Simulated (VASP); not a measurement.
Input of a VASP 6.6.1 run:

The input INCAR:

```
  PREC = Accurate
  ENCUT = 500
  EDIFF = 1E-8
  ISMEAR = 0
  SIGMA = 0.01
  LREAL = False
  LASPH = True
  NELM = 120
  ALGO = Normal
  ISIF = 3
  LWAVE = False
  LCHARG = False
  GGA = PE
  NBANDS = 15
  IBRION = 6
  NFREE = 2
  POTIM = 0.015
  NSW = 1
  GGA_COMPAT = False
```

KPOINTS

```
Automatic mesh
0
Gamma
  5 5 5
```

Contents of POSCAR:

```
KCl
1.0
    0.0000000000      3.1464700000      3.1464700000
    3.1464700000      0.0000000000      3.1464700000
    3.1464700000      3.1464700000      0.0000000000
K Cl
1 1
Direct
    0.0000000000      0.0000000000      0.0000000000
    0.5000000000      0.5000000000      0.5000000000
```

Potentials or basis: VASP PAW PBE potentials, release 64 (K_sv, Cl).

Command:

```bash
$ cat potpaw_PBE.64/K_sv/POTCAR potpaw_PBE.64/Cl/POTCAR > POTCAR
$ mpirun -np 1 vasp_std > vasp.out
```

(1) What does it give for the elastic constants C11, C12, C44?

(2) Estimate the Voigt bulk modulus.

(3) What does it give for the highest phonon frequency at Γ, LO-TO splitting left out?

## Answers

(1) 46, 7, 6 GPa.

(2) 20 GPa.

Pressure term: the cell is under a pressure of 0.77 GPa, the mean of the first three numbers on the first "in kB" line of OUTCAR. By convention, VASP's IBRION = 6 tables give the curvature of the energy in logarithmic strain, while the moduli and stability follow from the slopes of stress against strain. In a stressed cell the two differ by the pressure in the nine constants of the upper-left block (C11, C12, …, C33). So 0.77 GPa was added to those nine, and the others, such as C44, are unchanged. That makes C11 46 GPa in place of 45, and the Voigt bulk modulus 20 GPa in place of 19.

(3) 140 cm⁻¹.

Time and hardware: the PBE elastic-constant run behind this (2 atoms in its input) took 7.7 min of wall time on one MPI rank of AMD EPYC 7R43 (Zen 3). The host was shared with other jobs.
